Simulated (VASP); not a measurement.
The system is Ac.

```xyz
1
Lattice="0.0000 2.6555 2.6555 2.6555 0.0000 2.6555 2.6555 2.6555 0.0000" Properties=species:S:1:pos:R:3 pbc="T T T"
Ac    0.0000    0.0000    0.0000
```

Base run:

```yaml
Program: VASP 6.6.1
Functional: PBE
Potentials_or_basis: VASP PAW PBE potentials, release 64 (Ac)
Cutoff: 500 eV
k_mesh: 9 × 9 × 9
Occupations: fermi-dirac, width 0.05 eV
Spin: no spin polarisation
Hubbard_terms: Ac f U = 6.0 eV
```

Its results: band gap on the k mesh zero (an odd number of electrons rules out a gap without spin polarisation); pressure 8.3 GPa.

The run is repeated on the same cell with these changes: hubbard terms from Ac f U = 6.0 eV to none. What comes out?

Band gap on the k mesh zero (an odd number of electrons rules out a gap without spin polarisation); pressure 6.3 GPa.

Caveats: the cell stands under pressure; spin-orbit coupling is left out, which moves the levels of the heavy elements; U without spin polarisation on a metal has little footing (at least some runs); the U is typed as a test and isn't derived for this compound (at least some runs).

Wall time of the runs: PBE single point, 8.6 s on one MPI rank of AMD EPYC 9R45 (Zen 5); PBE+U single point, 16 s on one MPI rank of Intel Xeon Platinum 8259CL (Skylake/Cascade Lake). Launch command: `mpirun -np 1 vasp_std > vasp.out`. The times give a sense of scale, and aren't a controlled comparison. The hosts were shared, so the times are rough.
